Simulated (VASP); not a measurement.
# CoSi2 (I4/mmm) in VASP: further runs

The runs below take CoSi2 through single point, with PBEsol.

Everything below comes from runs of VASP 6.6.1. Logs are shortened: lines on timing, memory, paths and dates and some standing lists are left out, and cuts for length are marked.

## (1) The cell of the first run

It takes space group I4/mmm (No. 139, tetragonal). The conventional cell has a = 3.850 Å, b = 3.850 Å, c = 5.313 Å, α = 90.00°, β = 90.00°, γ = 90.00°. Within 3.1 Å of Co (site symmetry 4/mmm) lie 8 Si at 2.34 Å. Within 3.1 Å of Si (site symmetry -4m2) lie 4 Co at 2.34 Å and 6 Si at 2.66 to 2.72 Å.

## (2) Single point, PBEsol (strain +0.025 along x and y, +0.000 along z)

Input file INCAR:

```
SYSTEM = CoSi2
  PREC = Accurate
  ENCUT = 520
  EDIFF = 1E-6
  ISMEAR = 0
  SIGMA = 0.15
  LREAL = .False.
  LASPH = .True.
  NELM = 60
  ALGO = Normal
  ISIF = 2
  LWAVE = .False.
  LCHARG = .False.
  GGA = PS
  NBANDS = 16
```

Input file KPOINTS:

```
Automatic mesh
0
Gamma
  16 16 16
  0 0 0
```

Input file POSCAR:

```
CoSi2
1.0
    0.0000000000      2.7226603094      2.6562539604
    2.7226603094      0.0000000000      2.6562539604
    2.7226603094      2.7226603094      0.0000000000
Co Si
1 2
Direct
    0.0000000000      0.0000000000      0.0000000000
    0.2500000000      0.2500000000      0.2500000000
    0.7500000000      0.7500000000      0.7500000000
```

Potentials or basis: VASP PAW PBE potentials, release 64 (Co, Si).

Run with:

```bash
cat potpaw_PBE.64/Co/POTCAR potpaw_PBE.64/Si/POTCAR > POTCAR
mpirun -np 1 vasp_std > vasp.out
```

OUTCAR:

```text
SYSTEM = CoSi2
   PREC = Accurate
   ENCUT = 520
   EDIFF = 1E-6
   ISMEAR = 0
   LREAL = .False.
   LASPH = .True.
   NELM = 60
   ISIF = 2
   GGA = PS

 ion  position               nearest neighbor table
   1  0.000  0.000  0.000-   3 2.34   3 2.34   3 2.34   2 2.34   3 2.34   2 2.34   2 2.34   2 2.34

   2  0.250  0.250  0.250-   1 2.34   1 2.34   1 2.34   1 2.34   3 2.66   3 2.66   3 2.72   3 2.72
                             3 2.72   3 2.72
   3  0.750  0.750  0.750-   1 2.34   1 2.34   1 2.34   1 2.34   2 2.66   2 2.66   2 2.72   2 2.72
                             2 2.72   2 2.72

  LATTYP: Found a body centered tetragonal cell.
 ALAT       =     3.8504231353
 C/A-ratio  =     1.3797205487

  Lattice vectors:

 A1 = (   0.0000000000,  -2.7226603094,  -2.6562539604)
 A2 = (   0.0000000000,   2.7226603094,  -2.6562539604)
 A3 = (   2.7226603094,   0.0000000000,   2.6562539604)

Analysis of symmetry for initial positions (statically):
=====================================================================
 Subroutine PRICEL returns:
 Original cell was already a primitive cell.

 Routine SETGRP: Setting up the symmetry group for a
 body centered tetragonal supercell.

 Subroutine GETGRP returns: Found 16 space group operations
 (whereof 16 operations were pure point group operations)
 out of a pool of 16 trial point group operations.

The static configuration has the point symmetry D_4h.

Analysis of symmetry for dynamics (positions and initial velocities):
=====================================================================
 Subroutine PRICEL returns:
 Original cell was already a primitive cell.

 Routine SETGRP: Setting up the symmetry group for a
 body centered tetragonal supercell.

 Subroutine GETGRP returns: Found 16 space group operations
 (whereof 16 operations were pure point group operations)
 out of a pool of 16 trial point group operations.

The dynamic configuration has the point symmetry D_4h.

 Subroutine INISYM returns: Found 16 space group operations
 (whereof 16 operations are pure point group operations),
 and found     1 'primitive' translations

----------------------------------------------------------------------------------------

                                     Primitive cell

  volume of cell :      39.3810

  direct lattice vectors                    reciprocal lattice vectors
     0.000000000  2.722660309  2.656253960    -0.183643916  0.183643916  0.188235013
     2.722660309  0.000000000  2.656253960     0.183643916 -0.183643916  0.188235013
     2.722660309  2.722660309  0.000000000     0.183643916  0.183643916 -0.188235013

  length of vectors
     3.803756599  3.803756599  3.850423135     0.320753170  0.320753170  0.320753170

  position of ions in fractional coordinates (direct lattice)
     0.000000000  0.000000000  0.000000000
     0.250000000  0.250000000  0.250000000
     0.750000000  0.750000000  0.750000000

  ion indices of the primitive-cell ions
   primitive index   ion index
                 1           1
                 2           2
                 3           3

----------------------------------------------------------------------------------------

 KPOINTS: Automatic mesh

Automatic generation of k-mesh.
 Grid dimensions read from file:
 generate k-points for:   16   16   16

 Generating k-lattice:

  Cartesian coordinates                     Fractional coordinates (reciprocal lattice)
    -0.011477745  0.011477745  0.011764688     0.062500000  0.000000000  0.000000000
     0.011477745 -0.011477745  0.011764688     0.000000000  0.062500000  0.000000000
     0.011477745  0.011477745 -0.011764688     0.000000000  0.000000000  0.062500000

  Length of vectors
     0.020047073  0.020047073  0.020047073

  Shift w.r.t. Gamma in fractional coordinates (k-lattice)
     0.000000000  0.000000000  0.000000000

 Subroutine IBZKPT returns following result:
 ===========================================

 Found    349 irreducible k-points:

 Following reciprocal coordinates:
            Coordinates               Weight
  0.000000  0.000000  0.000000      1.000000
  0.062500  0.000000  0.000000      8.000000
  0.125000  0.000000  0.000000      8.000000
  0.187500  0.000000  0.000000      8.000000
  0.250000  0.000000  0.000000      8.000000
  0.312500  0.000000  0.000000      8.000000
[... 16 lines left out ...]
 -0.125000  0.062500  0.000000      8.000000
 -0.062500  0.062500  0.000000      4.000000
 [... further k-points ...]
   k-points           NKPTS =    349   k-points in BZ     NKDIM =    349   number of bands    NBANDS=     16
   number of dos      NEDOS =    301   number of ions     NIONS =      3
   total plane-waves  NPLWV =  23520
   dimension x,y,z NGX =    28 NGY =   28 NGZ =   30
   dimension x,y,z NGXF=    56 NGYF=   56 NGZF=   60
   ions per type =               1   2
   NGX,Y,Z   is equivalent  to a cutoff of  12.24, 12.24, 12.95 a.u.
   NGXF,Y,Z  is equivalent  to a cutoff of  24.48, 24.48, 25.91 a.u.
 SYSTEM =  CoSi2
   PREC   = accura    normal or accurate (medium, high low for compatibility)
   ISTART =      0    job   : 0-new  1-cont  2-samecut
   ICHARG =      2    charge: 1-file 2-atom 10-const
   ISPIN  =      1    spin polarized calculation?
   LNONCOLLINEAR =      F non collinear calculations
   LSORBIT =      F    spin-orbit coupling
   LASPH  =      T    aspherical Exc in radial PAW
   ENCUT  =  520.0 eV  38.22 Ry    6.18 a.u.   7.07  7.07  7.16*2*pi/ulx,y,z
   NELM   =     60;   NELMIN=  2; NELMDL= -5     # of ELM steps
   EDIFF  = 0.1E-05   stopping-criterion for ELM
   LREAL  =      F    real-space projection
   EDIFFG = 0.1E-04   stopping-criterion for IOM
   NSW    =      0    number of steps for IOM
   IBRION =     -1    ionic relax: 0-MD 1-quasi-New 2-CG
   NFREE  =      0    steps in history (QN), initial steepest desc. (CG)
   ISIF   =      2    stress and relaxation
   ISYM   =      2    0-nonsym 1-usesym 2-fastsym
   POTIM  = 0.5000    time-step for ionic-motion
   TEBEG  =    0.0;   TEEND  =   0.0 temperature during run
   PSTRESS=    0.0 pullay stress
   NELECT =      17.0000    total number of electrons
   NUPDOWN=      -1.0000    fix difference up-down
   EMIN   =  10.00;   EMAX   =-10.00  energy-range for DOS
   EFERMI =   0.00;   METHOD = LEGACY
   ISMEAR =     0;   SIGMA  =   0.15  broadening in eV -4-tet -1-fermi 0-gaus
   EFERMI_NEDOS =   21; number of points for ismear=-14 and -15
   IALGO  =     38    algorithm
   IMIX   =      4    mixing-type and parameters
     AMIX     =   0.40;   BMIX     =  1.00
     AMIX_MAG =   1.60;   BMIX_MAG =  1.00
  volume/ion in A,a.u.               =      13.13        88.59
  Fermi-wavevector in a.u.,A,eV,Ry     =   1.237264  2.338090 20.828093  1.530822
  Thomas-Fermi vector in A             =   2.371838
   LORBIT       =      0    0 simple, 1 ext, 2 COOP (PROOUT), +10 PAW based schemes
   GGA     = PS    functional components
   LHFCALC =     F    Hartree Fock is set to
   AEXX    =    0.0000 exact exchange contribution
   IVDW    =     0    specifies the selected vdW correction
   LEPSILON=     F    determine dielectric tensor
   LRPA    =     F    only Hartree local field effects (RPA)
 non-spin polarized calculation
 Gauss-broadening in eV      SIGMA  =   0.15
  energy-cutoff  :      520.00
  volume of cell :       39.38
 maximum number of plane-waves:      1078
   NGX = 15   NGY = 15   NGZ = 15

 number of electron      17.0000001 magnetization

 Free energy of the ion-electron system (eV)
  ---------------------------------------------------
  ext. energy  EPLUGINS =         0.00000000
  ---------------------------------------------------
  free energy    TOTEN  =       -20.93059657 eV

  energy without entropy =      -20.91855749  energy(sigma->0) =      -20.92457703

 E-fermi :   9.6546     XC(G=0): -11.7423

 val. band max:        9.6516122992   @ k =   0.3750   0.0625   0.2500
 cond. band min:       9.6578729914   @ k =   0.3750   0.1875   0.0000
 fundamental gap:      0.0062606922
 Fermi energy:         9.6546203303

 k-point     1 :       0.0000    0.0000    0.0000
  band No.  band energies     occupation
      1      -3.2656      2.00000
      2       5.6148      2.00000
      3       5.7361      2.00000
      4       5.7361      2.00000
      5       7.7863      2.00000
      6       7.8946      2.00000
[... 8 lines left out ...]
     15      14.9449      0.00000
     16      15.7880      0.00000

 k-point     2 :       0.0625    0.0000    0.0000
  band No.  band energies     occupation
      1      -3.2073      2.00000
      2       5.5184      2.00000
      3       5.7007      2.00000
      4       5.7555      2.00000
      5       7.7684      2.00000
      6       7.8764      2.00000
[... 8 lines left out ...]
     15      14.8190      0.00000
     16      15.5583      0.00000

 k-point     3 :       0.1250    0.0000    0.0000
  band No.  band energies     occupation
      1      -3.0330      2.00000
      2       5.1096      2.00000
      3       5.7493      2.00000
      4       5.8107      2.00000
      5       7.7233      2.00000
      6       7.8294      2.00000
[... 8 lines left out ...]
     15      15.1787      0.00000
     16      15.2362      0.00000

 k-point     4 :       0.1875    0.0000    0.0000
  band No.  band energies     occupation
      1      -2.7445      2.00000
      2       4.4902      2.00000
      3       5.8439      2.00000
      4       5.8925      2.00000
      5       7.6743      2.00000
      6       7.7747      2.00000
[... 8 lines left out ...]
     15      15.4285      0.00000
     16      16.1489      0.00000
[... 324 lines left out ...]
 k-point    22 :      -0.1875    0.0625    0.0000
  band No.  band energies     occupation
      1      -2.5813      2.00000
      2       4.2881      2.00000
      3       5.7221      2.00000
      4       6.0244      2.00000
      5       7.5105      2.00000
      6       7.8541      2.00000
[... 8 lines left out ...]
     15      15.8583      0.00000
     16      17.0628      0.00000

 k-point    23 :      -0.1250    0.0625    0.0000
  band No.  band energies     occupation
      1      -2.9038      2.00000
      2       4.9346      2.00000
      3       5.6480      2.00000
      4       5.9093      2.00000
      5       7.5990      2.00000
      6       7.8700      2.00000
[... 8 lines left out ...]
     15      15.8460      0.00000
     16      16.1093      0.00000

 k-point    24 :      -0.0625    0.0625    0.0000
  band No.  band energies     occupation
      1      -3.1132      2.00000
      2       5.3899      2.00000
      3       5.6134      2.00000
      4       5.8152      2.00000
      5       7.6944      2.00000
      6       7.8857      2.00000
[... 8 lines left out ...]
     15      15.0072      0.00000
     16      15.9581      0.00000

 [... further k-points ...]

------------------------ aborting loop because EDIFF is reached ----------------------------------------

  FORCE on cell =-STRESS in cart. coord.  units (eV):
  Direction    XX          YY          ZZ          XY          YZ          ZX
  --------------------------------------------------------------------------------------
  -------------------------------------------------------------------------------------
  Total       -2.2876891     -2.2876891     -1.7200593      0.0000000     -0.0000000      0.0000000
  in kB      -93.0724327    -93.0724327    -69.9789607      0.0000000     -0.0000000      0.0000000
  external PRESSURE =     -85.3746087 kB  Pullay stress =       0.0000000 kB

 VOLUME and BASIS-vectors are now :
 -----------------------------------------------------------------------------
  energy-cutoff  :      520.00
  volume of cell :       39.38
      direct lattice vectors                 reciprocal lattice vectors
     0.000000000  2.722660309  2.656253960    -0.183643916  0.183643916  0.188235013
     2.722660309  0.000000000  2.656253960     0.183643916 -0.183643916  0.188235013
     2.722660309  2.722660309  0.000000000     0.183643916  0.183643916 -0.188235013

 POSITION                                       TOTAL-FORCE (eV/Angst)
 -----------------------------------------------------------------------------------
      0.00000      0.00000      0.00000         0.000000      0.000000     -0.000000
      1.36133      1.36133      1.32813        -0.000000     -0.000000     -0.000000
      4.08399      4.08399      3.98438         0.000000      0.000000      0.000000
 -----------------------------------------------------------------------------------
    total drift:                               -0.000000     -0.000000      0.000000

  FREE ENERGIE OF THE ION-ELECTRON SYSTEM (eV)
  ---------------------------------------------------
  free  energy   TOTEN  =       -20.9305965750 eV

  energy  without entropy=      -20.9185574911  energy(sigma->0) =      -20.92457703
```

It took 4.8 min on 1 thread of Intel Xeon 8259CL, shared host; peak memory 0.34 GiB.

What came out:

```
Free energy            : -20.9306 eV
Pressure               : -8.5 GPa
Band gap on the k mesh : zero (an odd number of electrons rules out a gap without spin polarisation)
```

Caveat: the cell differs from its parent crystal (strain +0.025 along x and y, +0.000 along z); the cell stands under tension; the PAW data sets were made with another functional, which shifts forces and pressure a little; the run has no spin polarisation. Spin polarisation is off, so any magnetic state and its effect on volume and gap are missing.

## (3) Single point, PBEsol (strain +0.025 along x and y, +0.050 along z)

Input file INCAR:

```
PREC     = Accurate       # precision mode
ENCUT    = 520            # plane-wave cutoff, eV
EDIFF    = 1E-6           # SCF threshold, eV
ISMEAR   = 0              # smearing method
SIGMA    = 0.15           # smearing width, eV
LREAL    = False          # projectors in reciprocal space
LASPH    = True           # aspherical terms in the spheres
NELM     = 80             # most SCF steps
ALGO     = Normal         # electronic algorithm
ISIF     = 2              # what is computed and relaxed
LWAVE    = False          # write WAVECAR
LCHARG   = False          # write CHGCAR
GGA      = PS             # functional
NBANDS   = 16             # bands
```

Input file KPOINTS:

```
regular mesh
0
Gamma
  16 16 16
```

Input file POSCAR:

```
CoSi2
1.0
    0.0000000000      2.7226603094      2.7890666584
    2.7226603094      0.0000000000      2.7890666584
    2.7226603094      2.7226603094      0.0000000000
Co Si
1 2
Direct
    0.0000000000      0.0000000000      0.0000000000
    0.2500000000      0.2500000000      0.2500000000
    0.7500000000      0.7500000000      0.7500000000
```

Potentials or basis: VASP PAW PBE potentials, release 64 (Co, Si).

Run with:

```bash
cat potpaw_PBE.64/Co/POTCAR potpaw_PBE.64/Si/POTCAR > POTCAR
mpirun -np 1 vasp_std > vasp.out
```

Wall time 9.6 min (1 thread of Intel Xeon 8259CL, shared host); peak memory 0.35 GiB.

Results (log left out):

- Free energy: -20.7841 eV
- Pressure: -15.2 GPa
- Band gap on the k mesh: zero (an odd number of electrons rules out a gap without spin polarisation)

Stress tensor (GPa, compression positive):
```
-14.62   0.00   0.00
  0.00 -14.62   0.00
  0.00   0.00 -16.35
```

Levels at points of the mesh, in eV from the Fermi level:
```
           k point  band 6  band 7  band 8  band 9  band 10  band 11  band 12  band 13
(0.00, 0.00, 0.00)   -1.62    0.11    3.05    3.05     3.21     3.35     3.50     3.50
(0.50, 0.00, 0.00)   -1.44   -1.42   -0.50   -0.33     2.43     3.15     3.23     3.79
(0.50, 0.50, 0.00)   -1.79   -1.79   -1.76   -1.15     1.40     2.92     8.48     8.95
(0.50, 0.00, 0.50)   -1.83   -1.70   -1.69   -1.17     1.25     2.81     8.51     8.52
```

Caveat: the cell differs from its parent crystal (strain +0.025 along x and y, +0.050 along z); the cell stands under tension; the PAW data sets were made with another functional, which shifts forces and pressure a little; the run has no spin polarisation.

(Continued in part 2 of 2.)
